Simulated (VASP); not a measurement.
Wanted: the native input for a VASP 6.6.1 run.

| Item | Value |
| --- | --- |
| Task | single point |
| Functional | PBE |
| Potentials or basis | VASP PAW PBE potentials, release 64 (B, N, O) |
| Cutoff | 520 eV |
| k mesh | 1 × 1 × 1 |
| Occupations | fermi-dirac, width 0.01 eV |
| Spin | no spin polarisation |
| Dipole correction | no |
| Further INCAR settings | LREAL = Auto; ALGO = Normal; EDIFF = 1e-06; NBANDS = 89 |

The structure of B16N16O (a cell with a defect) lies in POSCAR:

```
B16N16O
1.0
   -3.6241103800      3.6241103800     -3.6241103800
    3.6241103800      3.6241103800      3.6241103800
    3.6241103800     -3.6241103800     -3.6241103800
B N O
16 16 1
Direct
   -0.0203408540     -0.0145288069     -0.0263194246
    0.0523517443      0.3149513619      0.8089640471
   -0.0203404401      0.4798213403      0.4796337081
   -0.0128107301      0.7381858496      0.2321724263
    0.2433081246     -0.0110566445      0.7312710492
    0.2431880952      0.2371742055      0.4828194554
    0.2344190466      0.4897651600      0.2426792806
    0.2344427765      0.7488055593     -0.0161784532
    0.4756520413     -0.0224983490      0.4714205200
    0.4777709061      0.2284130209      0.2233570215
    0.5080892431      0.5017260263     -0.0043100233
    0.4776648111      0.7292996688      0.7222292440
    0.7133561699     -0.0291586042      0.2042502635
    0.7330848736      0.2382725440     -0.0189410622
    0.7331268150      0.4871435511      0.7323503486
    0.7134354997      0.7105636225      0.4649267885
   -0.0201288019     -0.0181759089      0.2228636590
   -0.0104243514      0.2500615061     -0.0027850973
   -0.0103143933      0.5035797226      0.7443835085
   -0.0200881023      0.7292935984      0.4760437236
    0.2302577495     -0.0118091050     -0.0249669548
    0.3041616795      0.2655775898      0.7596636723
    0.2301148179      0.4809458922      0.4820453344
    0.2348948875      0.7393248878      0.2333549234
    0.4865925193     -0.0196188837      0.7245085620
    0.4866224577      0.2305957635      0.4743911801
    0.4756709425      0.4731494961      0.2271674739
    0.4755818171      0.7331203306     -0.0330751515
    0.6734361661     -0.0741165339      0.4197230052
    0.7270598088      0.2300619773      0.2265408373
    0.7479551437      0.4947283090     -0.0112124068
    0.7270035191      0.7325417059      0.7239721545
    0.9606753479      0.0980353694      0.5908604528
```

One way to write it, as run:

INCAR

```
SYSTEM = B16N16O
  ALGO = Normal
  EDIFF = 1E-6
  ENCUT = 520
  GGA = PE
  GGA_COMPAT = .FALSE.
  ISIF = 2
  ISMEAR = -1
  LASPH = .TRUE.
  LCHARG = .FALSE.
  LREAL = Auto
  LWAVE = .FALSE.
  NBANDS = 89
  NELM = 120
  PREC = Accurate
  SIGMA = 0.01
```

KPOINTS

```
k-points
0
G
  1 1 1
  0 0 0
```

Potentials or basis: VASP PAW PBE potentials, release 64 (B, N, O).

Launch:

```console
$ cat potpaw_PBE.64/B/POTCAR potpaw_PBE.64/N/POTCAR potpaw_PBE.64/O/POTCAR > POTCAR
$ mpirun -np 1 vasp_gam > vasp.out
```

It gave:

```yaml
Pressure: 22.4 GPa
Largest_force: 5.433 eV/Å
Band_gap_on_the_k_mesh: 3.60 eV
```

Caveat: the k points lie up to 1.23 Å⁻¹ apart.

Wall time 55 s on 1 thread of Intel Xeon 8481C (shared host), peak memory 0.32 GiB.
